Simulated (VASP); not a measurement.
# MgS3 in VASP: further runs

MgS3 is run at these levels: PBE; tasks: single point.

Program: VASP 6.6.1. These are calculated values, not measurements. Logs are shortened: lines on timing, memory, paths and dates and some standing lists are left out, and cuts for length are marked.

## (1) The cell of the first run

The typed cell holds 4 atoms: a = 4.427 Å, b = 4.427 Å, c = 5.067 Å, α = 90.00°, β = 90.00°, γ = 120.00°.

The cell was built from a structure type or drawn by symmetry, and may not be a known phase.

## (2) Single point, PBE

The input, INCAR:

```
  PREC = Accurate
  ENCUT = 600
  EDIFF = 1E-6
  ISMEAR = 0
  SIGMA = 0.1
  LREAL = F
  LASPH = T
  NELM = 120
  ALGO = Normal
  ISIF = 2
  LWAVE = F
  LCHARG = F
  GGA = PE
  NBANDS = 18
  GGA_COMPAT = F
```

The input, KPOINTS:

```
regular mesh
0
Gamma
  6 6 4
```

The input, POSCAR:

```
MgS3
1.0
    4.4273618474      0.0000000000      0.0000000000
   -2.2136809237      3.8342078316      0.0000000000
    0.0000000000      0.0000000000      5.0670738879
Mg S
1 3
Direct
    0.6666666667      0.3333333333      0.7168353867
    0.3333333333      0.6666666667      0.2165824212
    0.6666666667      0.3333333333      0.2167691071
    0.3333333333      0.6666666667      0.7161970850
```

Potentials or basis: VASP PAW PBE potentials, release 64 (Mg, S).

Run with:

```console
$ cat potpaw_PBE.64/Mg/POTCAR potpaw_PBE.64/S/POTCAR > POTCAR
$ mpirun -np 1 vasp_std > vasp.out
```

OUTCAR:

```text
PREC = Accurate
   ENCUT = 600
   EDIFF = 1E-6
   ISMEAR = 0
   LREAL = F
   LASPH = T
   NELM = 120
   ISIF = 2
   GGA = PE

 ion  position               nearest neighbor table
   1  0.667  0.333  0.717-   3 2.53   3 2.53   4 2.56   4 2.56   4 2.56
   2  0.333  0.667  0.217-   4 2.53   4 2.54   3 2.56   3 2.56   3 2.56
   3  0.667  0.333  0.217-   1 2.53   1 2.53   2 2.56   2 2.56   2 2.56
   4  0.333  0.667  0.716-   2 2.53   2 2.54   1 2.56   1 2.56   1 2.56

  LATTYP: Found a hexagonal cell.
 ALAT       =     4.4273618474
 C/A-ratio  =     1.1444905708

  Lattice vectors:

 A1 = (   4.4273618474,   0.0000000000,   0.0000000000)
 A2 = (  -2.2136809237,   3.8342078316,   0.0000000000)
 A3 = (   0.0000000000,   0.0000000000,   5.0670738879)

Analysis of symmetry for initial positions (statically):
=====================================================================
 Subroutine PRICEL returns:
 Original cell was already a primitive cell.

 Routine SETGRP: Setting up the symmetry group for a
 hexagonal supercell.

 Subroutine GETGRP returns: Found  6 space group operations
 (whereof  6 operations were pure point group operations)
 out of a pool of 24 trial point group operations.

The static configuration has the point symmetry C_3v.

Analysis of symmetry for dynamics (positions and initial velocities):
=====================================================================
 Subroutine PRICEL returns:
 Original cell was already a primitive cell.

 Routine SETGRP: Setting up the symmetry group for a
 hexagonal supercell.

 Subroutine GETGRP returns: Found  6 space group operations
 (whereof  6 operations were pure point group operations)
 out of a pool of 24 trial point group operations.

The dynamic configuration has the point symmetry C_3v.

 Subroutine INISYM returns: Found  6 space group operations
 (whereof  6 operations are pure point group operations),
 and found     1 'primitive' translations

----------------------------------------------------------------------------------------

                                     Primitive cell

  volume of cell :      86.0157

  direct lattice vectors                    reciprocal lattice vectors
     4.427361847  0.000000000  0.000000000     0.225868143  0.130405033  0.000000000
    -2.213680924  3.834207832  0.000000000     0.000000000  0.260810067  0.000000000
     0.000000000  0.000000000  5.067073888     0.000000000  0.000000000  0.197352559

  length of vectors
     4.427361847  4.427361847  5.067073888     0.260810067  0.260810067  0.197352559

  position of ions in fractional coordinates (direct lattice)
     0.666666667  0.333333333  0.716835387
     0.333333333  0.666666667  0.216582421
     0.666666667  0.333333333  0.216769107
     0.333333333  0.666666667  0.716197085

  ion indices of the primitive-cell ions
   primitive index   ion index
                 1           1
                 2           2
                 3           3
                 4           4

----------------------------------------------------------------------------------------

 KPOINTS: regular mesh

Automatic generation of k-mesh.
 Grid dimensions read from file:
 generate k-points for:    6    6    4

 Generating k-lattice:

  Cartesian coordinates                     Fractional coordinates (reciprocal lattice)
     0.037644691  0.021734172  0.000000000     0.166666667 -0.000000000  0.000000000
     0.000000000  0.043468344  0.000000000     0.000000000  0.166666667  0.000000000
     0.000000000  0.000000000  0.049338140     0.000000000  0.000000000  0.250000000

  Length of vectors
     0.043468344  0.043468344  0.049338140

  Shift w.r.t. Gamma in fractional coordinates (k-lattice)
     0.000000000  0.000000000  0.000000000

 Subroutine IBZKPT returns following result:
 ===========================================

 Found     24 irreducible k-points:

 Following reciprocal coordinates:
            Coordinates               Weight
  0.000000  0.000000  0.000000      1.000000
  0.166667  0.000000  0.000000      6.000000
  0.333333  0.000000  0.000000      6.000000
  0.500000  0.000000  0.000000      3.000000
  0.166667  0.166667  0.000000      6.000000
  0.333333  0.166667  0.000000     12.000000
[... 16 lines left out ...]
  0.333333  0.166667  0.500000     12.000000
  0.333333  0.333333  0.500000      2.000000
   k-points           NKPTS =     24   k-points in BZ     NKDIM =     24   number of bands    NBANDS=     18
   number of dos      NEDOS =    301   number of ions     NIONS =      4
   total plane-waves  NPLWV =  51840
   dimension x,y,z NGX =    36 NGY =   36 NGZ =   40
   dimension x,y,z NGXF=    72 NGYF=   72 NGZF=   80
   ions per type =               1   3
   NGX,Y,Z   is equivalent  to a cutoff of  13.52, 13.52, 13.12 a.u.
   NGXF,Y,Z  is equivalent  to a cutoff of  27.04, 27.04, 26.25 a.u.
 SYSTEM =  unknown system
   PREC   = accura    normal or accurate (medium, high low for compatibility)
   ISTART =      0    job   : 0-new  1-cont  2-samecut
   ICHARG =      2    charge: 1-file 2-atom 10-const
   ISPIN  =      1    spin polarized calculation?
   LNONCOLLINEAR =      F non collinear calculations
   LSORBIT =      F    spin-orbit coupling
   LASPH  =      T    aspherical Exc in radial PAW
   ENCUT  =  600.0 eV  44.10 Ry    6.64 a.u.   8.84  8.84 10.12*2*pi/ulx,y,z
   NELM   =    120;   NELMIN=  2; NELMDL= -5     # of ELM steps
   EDIFF  = 0.1E-05   stopping-criterion for ELM
   LREAL  =      F    real-space projection
   EDIFFG = 0.1E-04   stopping-criterion for IOM
   NSW    =      0    number of steps for IOM
   IBRION =     -1    ionic relax: 0-MD 1-quasi-New 2-CG
   NFREE  =      0    steps in history (QN), initial steepest desc. (CG)
   ISIF   =      2    stress and relaxation
   ISYM   =      2    0-nonsym 1-usesym 2-fastsym
   POTIM  = 0.5000    time-step for ionic-motion
   TEBEG  =    0.0;   TEEND  =   0.0 temperature during run
   PSTRESS=    0.0 pullay stress
   NELECT =      20.0000    total number of electrons
   NUPDOWN=      -1.0000    fix difference up-down
   EMIN   =  10.00;   EMAX   =-10.00  energy-range for DOS
   EFERMI =   0.00;   METHOD = LEGACY
   ISMEAR =     0;   SIGMA  =   0.10  broadening in eV -4-tet -1-fermi 0-gaus
   EFERMI_NEDOS =   21; number of points for ismear=-14 and -15
   IALGO  =     38    algorithm
   IMIX   =      4    mixing-type and parameters
     AMIX     =   0.40;   BMIX     =  1.00
     AMIX_MAG =   1.60;   BMIX_MAG =  1.00
  volume/ion in A,a.u.               =      21.50       145.12
  Fermi-wavevector in a.u.,A,eV,Ry     =   1.006682  1.902353 13.788255  1.013408
  Thomas-Fermi vector in A             =   2.139439
   LORBIT       =      0    0 simple, 1 ext, 2 COOP (PROOUT), +10 PAW based schemes
   GGA     = PE    functional components
   LHFCALC =     F    Hartree Fock is set to
   AEXX    =    0.0000 exact exchange contribution
   IVDW    =     0    specifies the selected vdW correction
   LEPSILON=     F    determine dielectric tensor
   LRPA    =     F    only Hartree local field effects (RPA)
 non-spin polarized calculation
 Gauss-broadening in eV      SIGMA  =   0.10
  energy-cutoff  :      600.00
  volume of cell :       86.02
 maximum number of plane-waves:      2910
   NGX = 17   NGY = 17   NGZ = 21

 number of electron      19.9999997 magnetization

 Free energy of the ion-electron system (eV)
  ---------------------------------------------------
  ext. energy  EPLUGINS =         0.00000000
  ---------------------------------------------------
  free energy    TOTEN  =       -14.88996655 eV

  energy without entropy =      -14.88205958  energy(sigma->0) =      -14.88601306

 E-fermi :   3.7467     XC(G=0):  -8.9012

 val. band max:        3.6578036325   @ k =   0.3333   0.1667   0.5000
 cond. band min:       3.9282760893   @ k =   0.3333   0.0000   0.0000
 fundamental gap:      0.2704724568
 Fermi energy:         3.7466913001

 k-point     1 :       0.0000    0.0000    0.0000
  band No.  band energies     occupation
      1     -11.4612      2.00000
      2      -8.3506      2.00000
      3      -6.1220      2.00000
      4      -2.7326      2.00000
      5      -1.0166      2.00000
      6      -1.0166      2.00000
[... 10 lines left out ...]
     17       9.9691      0.00000
     18      10.2751      0.00000

 k-point     2 :       0.1667    0.0000    0.0000
  band No.  band energies     occupation
      1     -11.3070      2.00000
      2      -8.3948      2.00000
      3      -6.5037      2.00000
      4      -2.6135      2.00000
      5      -1.2151      2.00000
      6      -0.6809      2.00000
[... 10 lines left out ...]
     17      10.2942      0.00000
     18      11.4446      0.00000

 k-point     3 :       0.3333    0.0000    0.0000
  band No.  band energies     occupation
      1     -10.9085      2.00000
      2      -8.6621      2.00000
      3      -7.0451      2.00000
      4      -2.3305      2.00000
      5      -1.5381      2.00000
      6      -0.5057      2.00000
[... 10 lines left out ...]
     17      11.4922      0.00000
     18      12.2888      0.00000

 k-point     4 :       0.5000    0.0000    0.0000
  band No.  band energies     occupation
      1     -10.6130      2.00000
      2      -8.9629      2.00000
      3      -7.2013      2.00000
      4      -2.1537      2.00000
      5      -1.6751      2.00000
      6      -0.6152      2.00000
[... 10 lines left out ...]
     17      12.0228      0.00000
     18      12.1209      0.00000

 k-point     5 :       0.1667    0.1667    0.0000
  band No.  band energies     occupation
      1     -11.0251      2.00000
      2      -8.5610      2.00000
      3      -6.9354      2.00000
      4      -2.4089      2.00000
      5      -1.6333      2.00000
      6      -0.2228      2.00000
[... 10 lines left out ...]
     17      11.2628      0.00000
     18      12.4375      0.00000

 k-point     6 :       0.3333    0.1667    0.0000
  band No.  band energies     occupation
      1     -10.6184      2.00000
      2      -8.9501      2.00000
      3      -7.1967      2.00000
      4      -2.1567      2.00000
      5      -2.0150      2.00000
      6      -0.1621      2.00000
[... 10 lines left out ...]
     17      11.3517      0.00000
     18      12.6822      0.00000

 k-point     7 :       0.3333    0.3333    0.0000
  band No.  band energies     occupation
      1     -10.4174      2.00000
      2      -9.1621      2.00000
      3      -7.2457      2.00000
      4      -2.2999      2.00000
      5      -2.0587      2.00000
      6       0.0300      2.00000
[... 10 lines left out ...]
     17      11.4967      0.00000
     18      11.9232      0.00000

 k-point     8 :       0.0000    0.0000    0.2500
  band No.  band energies     occupation
      1     -11.2669      2.00000
      2      -8.7624      2.00000
      3      -6.3984      2.00000
      4      -1.4723      2.00000
      5      -0.8772      2.00000
      6      -0.8772      2.00000
[... 10 lines left out ...]
     17      11.2951      0.00000
     18      11.2951      0.00000
[... 229 lines left out ...]
     17      11.6531      0.00000
     18      13.4317      0.00000

 k-point    20 :       0.3333    0.0000    0.5000
  band No.  band energies     occupation
      1     -10.3549      2.00000
      2      -9.0785      2.00000
      3      -7.9707      2.00000
      4      -1.2213      2.00000
      5      -1.2022      2.00000
      6       0.2428      2.00000
[... 10 lines left out ...]
     17      11.5360      0.00000
     18      13.2539      0.00000

 k-point    21 :       0.5000    0.0000    0.5000
  band No.  band energies     occupation
      1      -9.9458      2.00000
      2      -9.0157      2.00000
      3      -8.5909      2.00000
      4      -1.4892      2.00000
      5      -1.3581      2.00000
      6       0.3863      2.00000
[... 10 lines left out ...]
     17      11.5749      0.00000
     18      12.6315      0.00000

 k-point    22 :       0.1667    0.1667    0.5000
  band No.  band energies     occupation
      1     -10.4980      2.00000
      2      -9.1091      2.00000
      3      -7.7103      2.00000
      4      -1.2924      2.00000
      5      -1.0178      2.00000
      6       0.4036      2.00000
[... 10 lines left out ...]
     17      11.5049      0.00000
     18      13.3411      0.00000

 k-point    23 :       0.3333    0.1667    0.5000
  band No.  band energies     occupation
      1      -9.9546      2.00000
      2      -9.0163      2.00000
      3      -8.5711      2.00000
      4      -1.6552      2.00000
      5      -1.4045      2.00000
      6       0.4583      2.00000
[... 10 lines left out ...]
     17      11.3280      0.00000
     18      12.6428      0.00000

 k-point    24 :       0.3333    0.3333    0.5000
  band No.  band energies     occupation
      1      -9.5196      2.00000
      2      -9.0930      2.00000
      3      -8.9847      2.00000
      4      -1.9272      2.00000
      5      -1.4422      2.00000
      6       0.1510      2.00000
[... 10 lines left out ...]
     17      10.5676      0.00000
     18      11.8535      0.00000

------------------------ aborting loop because EDIFF is reached ----------------------------------------

  FORCE on cell =-STRESS in cart. coord.  units (eV):
  Direction    XX          YY          ZZ          XY          YZ          ZX
  --------------------------------------------------------------------------------------
  -------------------------------------------------------------------------------------
  Total       -0.0745757     -0.0745757     -0.0574689     -0.0000000     -0.0000000     -0.0000000
  in kB       -1.3890889     -1.3890889     -1.0704473     -0.0000000     -0.0000000     -0.0000000
  external PRESSURE =      -1.2828751 kB  Pullay stress =       0.0000000 kB

 VOLUME and BASIS-vectors are now :
 -----------------------------------------------------------------------------
  energy-cutoff  :      600.00
  volume of cell :       86.02
      direct lattice vectors                 reciprocal lattice vectors
     4.427361847  0.000000000  0.000000000     0.225868143  0.130405033  0.000000000
    -2.213680924  3.834207832  0.000000000     0.000000000  0.260810067  0.000000000
     0.000000000  0.000000000  5.067073888     0.000000000  0.000000000  0.197352559

 POSITION                                       TOTAL-FORCE (eV/Angst)
 -----------------------------------------------------------------------------------
      2.21368      1.27807      3.63226        -0.000000      0.000000     -0.001151
     -0.00000      2.55614      1.09744         0.000000     -0.000000     -0.000806
      2.21368      1.27807      1.09839        -0.000000     -0.000000     -0.005644
     -0.00000      2.55614      3.62902         0.000000     -0.000000      0.007600
 -----------------------------------------------------------------------------------
    total drift:                                0.000000     -0.000000      0.000181

  FREE ENERGIE OF THE ION-ELECTRON SYSTEM (eV)
  ---------------------------------------------------
  free  energy   TOTEN  =       -14.8899665464 eV

  energy  without entropy=      -14.8820595777  energy(sigma->0) =      -14.88601306
```

Run time: 39 s. Hardware: 1 thread of Intel Xeon 8259CL, shared host; peak memory 0.23 GiB.

Results:

```yaml
Free_energy: -14.8900 eV
Pressure: -0.1 GPa
Largest_force: 0.008 eV/Å
Band_gap_on_the_k_mesh: zero (bands 10 and 11 overlap by 1.58 eV)
```

Forces in eV/Å, atoms in the order of the input:
```
Mg   0.000  0.000 -0.001
S    0.000  0.000 -0.001
S    0.000  0.000 -0.006
S    0.000  0.000  0.008
```

Levels at points of the mesh, in eV from the Fermi level:
```
           k point  band 6  band 7  band 8  band 9  band 10  band 11  band 12  band 13  band 14  band 15
(0.00, 0.00, 0.00)   -4.76   -2.19   -2.06   -2.06    -0.09    -0.09     1.95     3.82     6.07     6.07
(0.50, 0.00, 0.00)   -4.36   -3.28   -2.70   -2.19     0.68     1.99     3.46     3.87     5.17     5.43
(0.00, 0.00, 0.50)   -3.90   -2.61   -2.61   -1.70    -1.25    -0.20    -0.20     4.07     4.89     4.89
(0.50, 0.00, 0.50)   -3.36   -2.96   -2.15   -1.50    -1.42     0.73     1.98     3.76     5.57     6.99
```

## (3) Single point, PBE

This run uses another cell than the first one, of 21.34 Å³/atom.

The input, INCAR:

```
PREC = Accurate
ENCUT = 600
EDIFF = 1E-6
ISMEAR = 0
SIGMA = 0.1
LREAL = False
LASPH = True
NELM = 120
ALGO = Normal
ISIF = 2
LWAVE = False
LCHARG = True
GGA = PE
LELF = True
LVHAR = True
NBANDS = 18
GGA_COMPAT = False
```

The input, KPOINTS:

```
regular mesh
0
Gamma
  12 12 10
```

The input, POSCAR:

```
MgS3
1.0
    4.3747027773      0.0000000000      0.0000000000
   -2.1873513886      3.7886037391      0.0000000000
    0.0000000000      0.0000000000      5.1505258926
Mg S
1 3
Direct
    0.6666666667      0.3333333333      0.5000000000
    0.3333333333      0.6666666667      0.0000000000
    0.6666666667      0.3333333333      0.0000000000
    0.3333333333      0.6666666667      0.5000000000
```

Potentials or basis: VASP PAW PBE potentials, release 64 (Mg, S).

Run with:

```console
$ cat potpaw_PBE.64/Mg/POTCAR potpaw_PBE.64/S/POTCAR > POTCAR
$ mpirun -np 1 vasp_std > vasp.out
```

Wall time 5.4 min (1 thread of Intel Xeon 8259CL, shared host); peak memory 0.35 GiB.

Results (log left out):

- Free energy: -14.7817 eV
- Pressure: -0.1 GPa
- Band gap on the k mesh: zero (bands 10 and 11 overlap by 1.72 eV)

Levels at points of the mesh, in eV from the Fermi level:
```csv
k point,band 6,band 7,band 8,band 9,band 10,band 11,band 12,band 13,band 14,band 15
"(0.00, 0.00, 0.00)",-4.86,-2.16,-2.16,-2.09,-0.14,-0.14,1.95,3.37,6.02,6.02
"(0.50, 0.00, 0.00)",-4.41,-3.30,-2.87,-2.33,0.79,2.10,3.40,3.43,5.15,5.35
"(0.00, 0.00, 0.50)",-3.99,-2.62,-2.62,-1.87,-1.23,-0.23,-0.23,3.99,4.93,4.93
"(0.50, 0.00, 0.50)",-3.43,-2.99,-2.29,-1.62,-1.50,0.84,2.10,3.69,5.30,6.91
```
